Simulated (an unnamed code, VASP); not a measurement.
# One calculation of Ca3Ni, two programs

```xyz
8
Lattice="7.1501 0.0000 0.0000 -3.5750 6.1922 0.0000 0.0000 0.0000 5.2052" Properties=species:S:1:pos:R:3 pbc="T T T"
Ca    3.5750    3.9797    1.3013
Ca   -1.6590    5.0859    3.9039
Ca    1.9160    1.1062    1.3013
Ca    0.0000    2.2124    3.9039
Ca    5.2341    1.1062    1.3013
Ca    1.6590    5.0859    3.9039
Ni    0.0000    4.1281    1.3013
Ni    3.5750    2.0641    3.9039
```

Alike in both runs: functional PBE; k mesh 3 × 3 × 4; occupations gaussian, width 0.1 eV; no spin polarisation.

The unnamed code relaxed the structure, and its values are those at the end. VASP's run is a single point on that final structure, the one shown.

```csv
,VASP,unnamed code
version,VASP 6.6.1,unnamed code
potentials or method,"VASP PAW PBE potentials, release 64 (Ca_sv, Ni)","scalar-relativistic, plane waves, PAW"
plane-wave cutoff (eV),520,420
valence electrons in the cell,80,96
```

The unnamed code gave:

| Property | Result |
| --- | --- |
| gap on the k mesh at the Fermi level (eV) | none |
| pressure (GPa) | 0.0 |
| rms of the force components (eV/Å) | 0.000 |

Q: Estimate VASP's values.

A: gap on the k mesh at the Fermi level (eV): none; pressure (GPa): 0.1; rms of the force components (eV/Å): 0.004.

A gap of «none» marks a metal or a gap that the smearing closes. VASP's potentials hold 80 valence electrons a cell and the unnamed code's 96, so a difference there can come from the potentials and not from the codes.

How long it took:

|  | unnamed code | VASP |
| --- | --- | --- |
| wall time | 89 s | not given |
| run on | 1 thread | 1 core |
| processor | Intel Xeon Platinum 8259CL (Skylake/Cascade Lake) | Intel Xeon 6975P-C (Granite Rapids) |
| launch command | `dft run input.yaml --threads 1 --pin off --max-ram 2560MiB --backend cpu --events-out ev --progress --plain --runs-dir out` | `mpirun -np 1 vasp_std > vasp.out` |

Each run was timed once on a host shared with other jobs, which can slow it. The unnamed code's time covers its whole relaxation, of 9 steps. The unnamed code was a development build.
